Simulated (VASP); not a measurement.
Runs of VASP 6.6.1 on GaSb. The structure is that of space group I-4m2 (No. 119), or close to it. The cells are those of the table. 

```tsv
cell	gap on the mesh (eV)	pressure (GPa)
a = 4.214, b = 4.214, c = 4.700 Å, angles 56.1, 56.1, 67.8°, 2 atoms	none	-0.4
a = 4.405, b = 4.405, c = 4.191 Å, angles 61.6, 61.6, 56.8°, 2 atoms	(b)	0.4
a = 4.238, b = 4.238, c = 4.567 Å, angles 57.4, 57.4, 65.2°, 2 atoms	none	(a)
a = 4.274, b = 4.274, c = 4.448 Å, angles 58.6, 58.6, 62.7°, 2 atoms	0.10	0.4
a = 4.720, b = 4.720, c = 3.854 Å, angles 65.9, 65.9, 48.2°, 2 atoms	none	0.4
a = 4.205, b = 4.205, c = 4.856 Å, angles 54.7, 54.7, 70.5°, 2 atoms	none	-1.3
a = 4.597, b = 4.597, c = 3.964 Å, angles 64.5, 64.5, 51.1°, 2 atoms	none	0.5
a = 4.497, b = 4.497, c = 4.071 Å, angles 63.1, 63.1, 53.8°, 2 atoms	none	0.5
```

Alike in all rows: task single point; level r2SCAN; potentials or basis VASP PAW PBE potentials, release 64 (Ga_d, Sb); no spin polarisation; k mesh 10 × 10 × 10; cutoff (eV) 520; smearing gaussian 0.05 eV.

**Question.** Fill in the values left out.

**Answer.** (a) 0.1; (b) 0.15.

Caveats: the PAW data sets were made with another functional, which shifts forces and pressure a little; spin-orbit coupling is left out, which moves the levels of the heavy elements; semilocal functionals underestimate gaps, and a narrow one can read as zero (at least some runs); the stress differs along the axes, from -3 to 4 GPa (at least some runs); the stress differs along the axes, from -3 to 2 GPa (at least some runs); the stress differs along the axes, from -2 to 4 GPa (at least some runs); the stress differs along the axes, from -10 to 5 GPa (at least some runs).

A k mesh can miss the band edges, and the runs leave out spin-orbit coupling on Ga, Sb.

A gap of «none» marks levels without a gap at the run's occupations.

Run times: 8 timed runs behind this (r2SCAN single point; inputs of 2 atoms) took 2.6 to 3.6 min of wall time each (median 3 min), on one MPI rank of Intel Xeon Platinum 8488C (Sapphire Rapids). Launch command: `mpirun -np 1 vasp_std > vasp.out`. The hosts were shared with other jobs, which can slow a run.
